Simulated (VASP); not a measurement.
Set up this calculation in VASP 6.6.1, as the native input.

* Task: single point
* Functional: RPBE
* Potentials or basis: VASP PAW PBE potentials, release 64 (Ni_sv_GW, Si)
* Cutoff: 690 eV
* k mesh: 9 × 8 × 6
* Occupations: fermi-dirac, width 0.05 eV
* Spin: collinear spin, ferromagnetic start
* Starting moments: [1.0, 1.0, 0.0, 0.0] μB
* Dipole correction: no
* Further INCAR settings: ALGO = Normal; EDIFF = 1e-06; NBANDS = 34

The structure of SiNi lies in POSCAR:

```
SiNi
1.0
    3.0193689057      0.0000000000      0.0000000000
    0.0000000000      3.3405440689      0.0000000000
    0.0000000000      0.0000000000      4.7371486190
Ni Si
2 2
Direct
    0.5000000000      0.5000000000      0.3418759997
    0.0000000000      0.0000000000      0.6581240003
    0.5000000000      0.5000000000      0.8433741822
    0.0000000000      0.0000000000      0.1566258178
```

One way to write it, as run:

INCAR

```
SYSTEM = SiNi
  ALGO = Normal
  EDIFF = 1E-6
  ENCUT = 690
  GGA = RP
  GGA_COMPAT = .False.
  ISIF = 2
  ISMEAR = -1
  ISPIN = 2
  LASPH = .True.
  LCHARG = .False.
  LMAXMIX = 4
  LORBIT = 11
  LREAL = .False.
  LWAVE = .False.
  MAGMOM = 1 1 0 0
  NBANDS = 34
  NELM = 200
  PREC = Accurate
  SIGMA = 0.05
```

KPOINTS

```
k-points
0
Gamma
  9 8 6
  0 0 0
```

Potentials or basis: VASP PAW PBE potentials, release 64 (Ni_sv_GW, Si).

Command:

```bash
$ cat potpaw_PBE.64/Ni_sv_GW/POTCAR potpaw_PBE.64/Si/POTCAR > POTCAR
$ mpirun -np 1 vasp_std > vasp.out
```

Results of the run:

The pressure is -1.2 GPa and the largest force is 0.009 eV/Å. The band gap on the k mesh is zero (filled and empty bands overlap), the net moment is 0.00 μB per cell and the valence electrons inside the program's atomic spheres are Ni 16.43; Si 1.59.

Caveat: the moments typed at the start vanished in this run; the PAW data sets were made with another functional, which shifts forces and pressure a little.

Wall time 4.2 min on 1 thread of Intel(R) Xeon(R) 6975P-C (Granite Rapids) (shared host), peak memory 0.49 GiB.
